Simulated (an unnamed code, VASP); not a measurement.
## TaSe2F: VASP beside the unnamed code

The input INCAR:

```
PREC = Accurate
ENCUT = 520
EDIFF = 1E-6
ISMEAR = 0
SIGMA = 0.1
LREAL = False
LASPH = True
NELM = 100
ALGO = Normal
ISIF = 2
LWAVE = False
LCHARG = False
GGA = PE
NBANDS = 23
```

KPOINTS

```
regular mesh
0
Gamma
  4 4 4
```

POSCAR

```
TaSe2F
1.0
    4.4405997500      0.0000000000      0.0000000000
    0.0000000000      4.4405997500      0.0000000000
    0.0000000000      0.0000000000      4.9066330600
Ta Se F
1 2 1
Direct
    0.5000000000      0.5000000000      0.0000000000
    0.0000000000      0.5000000000      0.0000000000
    0.5000000000      0.0000000000      0.0000000000
    0.5000000000      0.5000000000      0.5000000000
```

Input for the unnamed code:

```yaml
crystal:
  lattice:
    - [4.44059975, 0.0, 0.0]
    - [0.0, 4.44059975, 0.0]
    - [0.0, 0.0, 4.90663306]
  atoms:
    - { symbol: Ta, position: [0.5, 0.5, 0.0] }
    - { symbol: Se, position: [0.0, 0.5, 0.0] }
    - { symbol: Se, position: [0.5, 0.0, 0.0] }
    - { symbol: F, position: [0.5, 0.5, 0.5] }
basis:
  ecutwfc: 420
kpoints:
  mp_grid: { grid: [4, 4, 4] }
hamiltonian:
  xc: pbe
scf:
  occupations: { method: gaussian, width: 0.1 }
  lower_state_search: "off"
output:
  forces: true
  stress: true
  eigenvalues: true
```

Alike in both runs: task single point; functional PBE; k mesh 4 × 4 × 4; occupations gaussian, width 0.1 eV; no spin polarisation.

```csv
,VASP,unnamed code
version,VASP 6.6.1,unnamed code
potentials or method,"VASP PAW PBE potentials, release 64 (Ta_pv, Se, F)","scalar-relativistic, plane waves, PAW"
plane-wave cutoff (eV),520,420
valence electrons in the cell,30,52
```

|  | VASP | unnamed code | unnamed code less VASP |
| --- | --- | --- | --- |
| gap on the k mesh at the Fermi level (eV) | none | none | - |
| pressure (GPa) | 25.3 | 25.0 | -0.30 |
| traceless stress, the component that is largest in VASP (GPa) | -39.71 | -39.46 | +0.259 |

A gap of «none» marks a metal or a gap that the smearing closes. VASP's potentials hold 30 valence electrons a cell and the unnamed code's 52, so a difference there can come from the potentials and not from the codes.

Spin-orbit coupling is off throughout.

Run times:

|  | VASP | unnamed code |
| --- | --- | --- |
| wall time | not given | 2.7 s |
| run on | 1 core | 1 thread |
| processor | Intel Xeon Platinum 8259CL (Skylake/Cascade Lake) | Arm Neoverse V2 |
| launch command | `mpirun -np 1 vasp_std > vasp.out` | `dft run input.yaml --threads 1 --pin off --max-ram 2048MiB --backend cpu --events-out ev --progress --plain --runs-dir out` |

Each run was timed once on a host shared with other jobs, which can slow it. A run may also have computed things that aren't shown. The unnamed code was a development build. These times show the scale of the cost.
